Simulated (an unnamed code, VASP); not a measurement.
# Two plane-wave programs on P

File INCAR:

```
  ALGO = Normal
  EDIFF = 1E-6
  ENCUT = 520
  GGA = PE
  ISIF = 2
  ISMEAR = 0
  LASPH = T
  LCHARG = F
  LREAL = F
  LWAVE = F
  NBANDS = 12
  NELM = 100
  PREC = Accurate
  SIGMA = 0.15
```

Contents of KPOINTS:

```
k-points
0
Gamma
  24 24 12
```

File POSCAR:

```
P
1.0
    2.4954862269      0.0000000000      0.0051694020
    0.0000000000      2.4217668014      0.0000000000
   -0.0104070958      0.0000000000      4.8446881202
P
2
Direct
    0.9999995512      0.0000000000      0.2500188639
    0.0000004488      0.0000000000      0.7499811361
```

Input for the unnamed code:

```yaml
crystal:
  lattice:
    - [2.4954862269, 0.0, 0.005169402]
    - [0.0, 2.4217668014, 0.0]
    - [-0.0104070958, 0.0, 4.8446881202]
  atoms:
    - { symbol: P, position: [0.9999995512, 0.0, 0.2500188639] }
    - { symbol: P, position: [4.488e-07, 0.0, 0.7499811361] }
basis:
  ecutwfc: 420
kpoints:
  mp_grid: { grid: [24, 24, 12] }
hamiltonian:
  xc: pbe
scf:
  occupations: { method: gaussian, width: 0.15 }
output:
  forces: true
  stress: true
  eigenvalues: true
  write_density: true
  write_potential: true
  elf: true
  volumetric_format: npy
```

Change from the starting cell: strain +0.0150 x Voigt [1, -1, 0, 0, 0, 0], atoms carried along.

Alike in both runs: task single point; functional PBE; k mesh 24 × 24 × 12; occupations gaussian, width 0.15 eV; no spin polarisation.

```csv
,VASP,unnamed code
version,VASP 6.6.1,unnamed code
potentials or method,"VASP PAW PBE potentials, release 64 (P)","scalar-relativistic, plane waves, PAW"
plane-wave cutoff (eV),520,420
valence electrons in the cell,10,10
```

VASP gave:

```
gap on the k mesh at the Fermi level (eV)                     : none
pressure (GPa)                                                : -0.1
traceless stress, the component that is largest in VASP (GPa) : -3.56
```

Question: What did the unnamed code give for the same quantities?

Answer: gap on the k mesh at the Fermi level (eV): none; pressure (GPa): 0.2; traceless stress, the component that is largest in VASP (GPa): -3.61.

A gap of «none» marks a metal or a gap that the smearing closes.

Cost of the runs:

- unnamed code: 20 s of wall time on 1 thread of an Intel Xeon 6975P-C (Granite Rapids), started by `dft run input.yaml --threads 1 --pin off --max-ram 2560MiB --backend cpu --events-out ev --progress --plain --runs-dir out`.

Each time is that of a single run on a host shared with other jobs, which can slow it. A run may also have computed things that aren't shown. The unnamed code was a development build.
